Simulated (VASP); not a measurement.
# WSe3 (Pm-3m) in VASP: notebook, part 2 of 2

VASP 6.6.1.

## 3. Relaxation of cell and atoms, PBE

This run uses another cell than the first one, of 34.68 Å³/atom.

File INCAR:

```
SYSTEM = WSe3
ALGO = Normal ; EDIFF = 1E-6
EDIFFG = -0.005 ; ENCUT = 600
GGA = PE ; IBRION = 2
ISIF = 3 ; ISMEAR = 0
LASPH = .True. ; LCHARG = .False.
LREAL = .False. ; LWAVE = .False.
NELM = 80 ; NSW = 100
PREC = Accurate ; SIGMA = 0.1
```

File KPOINTS:

```
k-points
0
Gamma
  8 8 8
  0 0 0
```

File POSCAR:

```
WSe3
1.0
    5.1764384600      0.0000000000      0.0000000000
    0.0000000000      5.1764384600      0.0000000000
    0.0000000000      0.0000000000      5.1764384600
W Se
1 3
Direct
    0.0000000000      0.0000000000      0.0000000000
    0.0000000000      0.0000000000      0.5000000000
    0.0000000000      0.5000000000      0.0000000000
    0.5000000000      0.0000000000      0.0000000000
```

Potentials or basis: VASP PAW PBE potentials, release 64 (W_sv, Se).

On the command line:

```sh
$ cat potpaw_PBE.64/W_sv/POTCAR potpaw_PBE.64/Se/POTCAR > POTCAR
$ mpirun -np 1 vasp_std > vasp.out
```

OUTCAR:

```text
SYSTEM = WSe3
   EDIFF = 1E-6
   EDIFFG = -0.005
   ENCUT = 600
   GGA = PE
   IBRION = 2
   ISIF = 3
   ISMEAR = 0
   LASPH = .True.
   LREAL = .False.
   NELM = 80
   NSW = 100
   PREC = Accurate

 ion  position               nearest neighbor table
   1  0.000  0.000  0.000-   2 2.59   3 2.59   4 2.59   2 2.59   3 2.59   4 2.59
   2  0.000  0.000  0.500-   1 2.59   1 2.59
   3  0.000  0.500  0.000-   1 2.59   1 2.59
   4  0.500  0.000  0.000-   1 2.59   1 2.59

  LATTYP: Found a simple cubic cell.
 ALAT       =     5.1764384600

  Lattice vectors:

 A1 = (   5.1764384600,   0.0000000000,   0.0000000000)
 A2 = (   0.0000000000,   5.1764384600,   0.0000000000)
 A3 = (   0.0000000000,   0.0000000000,   5.1764384600)

Analysis of symmetry for initial positions (statically):
[... 375 lines left out ...]
  free energy    TOTEN  =       -22.63950621 eV

  energy without entropy =      -22.62913304  energy(sigma->0) =      -22.63431963

 E-fermi :   2.2329     XC(G=0):  -8.3588

 val. band max:        2.2328161756   @ k =   0.1250   0.1250   0.0000
 cond. band min:       2.2456729772   @ k =   0.3750   0.3750   0.3750
 fundamental gap:      0.0128568016
 Fermi energy:         2.2328623897

 k-point     1 :       0.0000    0.0000    0.0000
  band No.  band energies     occupation
      1     -72.9500      2.00000
      2     -37.1424      2.00000
      3     -37.1424      2.00000
      4     -37.1424      2.00000
      5     -11.8793      2.00000
      6     -10.4335      2.00000
[... 541 lines left out ...]
     19       3.7445      0.00000
     20       4.3505      0.00000

 [... further k-points ...]

------------------------ aborting loop because EDIFF is reached ----------------------------------------

  FORCE on cell =-STRESS in cart. coord.  units (eV):
  Direction    XX          YY          ZZ          XY          YZ          ZX
  --------------------------------------------------------------------------------------
  -------------------------------------------------------------------------------------
  Total       -0.0005730     -0.0005730     -0.0005730     -0.0000000     -0.0000000      0.0000000
  in kB       -0.0075930     -0.0075930     -0.0075930     -0.0000000     -0.0000000      0.0000000
  external PRESSURE =      -0.0075930 kB  Pullay stress =       0.0000000 kB
[... 19 lines left out ...]
  FREE ENERGIE OF THE ION-ELECTRON SYSTEM (eV)
  ---------------------------------------------------
  free  energy   TOTEN  =       -22.6395062118 eV

  energy  without entropy=      -22.6291330403  energy(sigma->0) =      -22.63431963

 reached required accuracy - stopping structural energy minimisation
```

OSZICAR:

```text
N       E                     dE             d eps       ncg     rms          rms(c)
DAV:   1     0.234416791023E+03    0.23442E+03   -0.15522E+04  1568   0.157E+03
DAV:   2    -0.782293639223E+01   -0.24224E+03   -0.23504E+03  1808   0.327E+02
DAV:   3    -0.250522440627E+02   -0.17229E+02   -0.16528E+02  1780   0.782E+01
DAV:   4    -0.255308567691E+02   -0.47861E+00   -0.47269E+00  1712   0.128E+01
[... 53 lines left out ...]
DAV:   1    -0.226395657514E+02   -0.66810E-04   -0.12719E-03  1408   0.349E-01    0.757E-02
DAV:   2    -0.226395268813E+02    0.38870E-04   -0.20069E-04  1424   0.133E-01    0.241E-02
DAV:   3    -0.226395091491E+02    0.17732E-04   -0.39078E-05  1496   0.458E-02    0.112E-02
DAV:   4    -0.226395058406E+02    0.33085E-05   -0.11258E-05  1408   0.273E-02    0.670E-03
DAV:   5    -0.226395062118E+02   -0.37115E-06   -0.64921E-07   700   0.671E-03
   6 F= -.22639506E+02 E0= -.22634320E+02  d E =-.155020E-04
```

It took 3.2 min on 1 thread of Intel Xeon 6975P-C (Granite Rapids), shared host; peak memory 0.35 GiB.

What came out:

| Quantity | Value |
| --- | --- |
| Free energy | -22.6395 eV |
| Relaxed volume | 30.23 Å³/atom |
| Relaxed cell | a = 4.945 Å, b = 4.945 Å, c = 4.945 Å, α = 90.00°, β = 90.00°, γ = 90.00° |
| Space group after relaxing (to 0.1 Å) | Pm-3m (No. 221) |
| Energy gained by relaxing | 118.5 meV/atom |
| Ionic steps | 6 |
| Pressure after relaxing | 0.0 GPa |
| Band gap on the k mesh | zero (bands 16 and 17 overlap by 1.20 eV) |

Step by step:
```
step  energy change (eV)  largest force (eV/Å)  pressure (GPa)  volume (Å³)
   1              0.0000                0.0000           -7.47       138.71
   2             -0.1202                0.0000           10.25       108.71
   3             -0.4738                0.0000           -0.15       121.16
   4             -0.4739                0.0000            0.05       120.82
   5             -0.4739                0.0000           -0.03       120.98
   6             -0.4739                0.0000            0.00       120.92
```

Final structure:
```
W Se
1.0
     4.94495    0.00000    0.00000
     0.00000    4.94495    0.00000
     0.00000    0.00000    4.94495
W Se
1 3
Direct
  0.00000 0.00000 0.00000
  0.00000 0.00000 0.50000
  0.00000 0.50000 0.00000
  0.50000 0.00000 0.00000
```

Levels at points of the mesh, in eV from the Fermi level:
```
           k point  band 12  band 13  band 14  band 15  band 16  band 17  band 18  band 19  band 20
(0.00, 0.00, 0.00)    -1.46    -1.46    -1.03    -1.03    -1.03    -0.38    -0.38    -0.38     0.68
(0.50, 0.00, 0.00)    -3.34    -2.35    -1.44    -1.44    -0.60    -0.60     0.69     1.53     1.53
(0.50, 0.50, 0.00)    -3.30    -2.97    -1.88    -1.88     0.46     1.20     1.53     1.55     1.55
(0.50, 0.50, 0.50)    -4.65    -4.65     0.48     0.48     0.48     1.59     1.59     1.59     4.29
```

Caveat: spin-orbit coupling is left out, which moves the levels of the heavy elements.

## 4. Relaxation of cell and atoms, PBE

File INCAR:

```
SYSTEM = WSe3
PREC = Accurate
ENCUT = 600
EDIFF = 1E-7
ISMEAR = 0
SIGMA = 0.1
LREAL = .FALSE.
LASPH = .TRUE.
NELM = 60
ALGO = Normal
ISIF = 3
LWAVE = .FALSE.
LCHARG = .FALSE.
GGA = PE
IBRION = 2
NSW = 100
EDIFFG = -0.005
```

File KPOINTS:

```
Automatic mesh
0
G
  8 8 8
  0 0 0
```

File POSCAR:

```
WSe3
1.0
    4.9425027816      0.0000000000      0.0000000000
    0.0000000000      4.9425027816      0.0000000000
    0.0000000000      0.0000000000      4.9425027816
W Se
1 3
Direct
    0.0000000000      0.0000000000      0.0000000000
    0.0000000000      0.0000000000      0.5000000000
    0.0000000000      0.5000000000      0.0000000000
    0.5000000000      0.0000000000      0.0000000000
```

On the command line:

```sh
$ cat potpaw_PBE.64/W_sv/POTCAR potpaw_PBE.64/Se/POTCAR > POTCAR
$ mpirun -np 1 vasp_std > vasp.out
```

Wall time 82 s (1 thread of Intel Xeon 6975P-C (Granite Rapids), shared host); peak memory 0.32 GiB.

The run converged. Its results:

```
Free energy                           : -22.6387 eV
Relaxed volume                        : 30.23 Å³/atom
Relaxed cell                          : a = 4.945 Å, b = 4.945 Å, c = 4.945 Å, α = 90.00°, β = 90.00°, γ = 90.00°
Space group after relaxing (to 0.1 Å) : Pm-3m (No. 221)
Energy gained by relaxing             : 0.0 meV/atom
Ionic steps                           : 3
Pressure after relaxing               : 0.0 GPa
Band gap on the k mesh                : zero (bands 16 and 17 overlap by 1.20 eV)
```

Final structure:
```yaml
crystal:
  lattice:
    - [4.94486, 0.00000, 0.00000]
    - [0.00000, 4.94486, 0.00000]
    - [0.00000, 0.00000, 4.94486]
  atoms:
    - { symbol: W, position: [0.00000, 0.00000, 0.00000] }
    - { symbol: Se, position: [0.00000, 0.00000, 0.50000] }
    - { symbol: Se, position: [0.00000, 0.50000, 0.00000] }
    - { symbol: Se, position: [0.50000, 0.00000, 0.00000] }
```

Levels at points of the mesh, in eV from the Fermi level:
```tsv
k point	band 12	band 13	band 14	band 15	band 16	band 17	band 18	band 19	band 20
(0.00, 0.00, 0.00)	-1.46	-1.46	-1.03	-1.03	-1.03	-0.38	-0.38	-0.38	0.68
(0.50, 0.00, 0.00)	-3.34	-2.35	-1.44	-1.44	-0.60	-0.60	0.69	1.53	1.53
(0.50, 0.50, 0.00)	-3.30	-2.97	-1.88	-1.88	0.46	1.20	1.53	1.55	1.55
(0.50, 0.50, 0.50)	-4.65	-4.65	0.48	0.48	0.48	1.59	1.59	1.59	4.29
```

Caveat: spin-orbit coupling is left out, which moves the levels of the heavy elements.

## 5. The runs side by side

```csv
task,cell,cutoff (eV),gap on the mesh (eV),pressure (GPa),relaxed volume (Å³/atom)
single point,"a = 4.943 Å, 4 atoms",520,none,0.1,-
relaxation of cell and atoms,"relaxed from a = 5.176 Å, 4 atoms",600,none,0.0,30.23
relaxation of cell and atoms,"relaxed from a = 4.943 Å, 4 atoms",600,none,0.0,30.23
```

Alike in all rows: level PBE; potentials or basis VASP PAW PBE potentials, release 64 (W_sv, Se); no spin polarisation; k mesh 8 × 8 × 8; smearing gaussian 0.1 eV.

Caveats: spin-orbit coupling is left out, which moves the levels of the heavy elements.

Total energies depend on the potentials used, so only differences within one code and one set of settings carry meaning.

The gap in the log of VASP goes by the Fermi energy; the results here count the filled bands.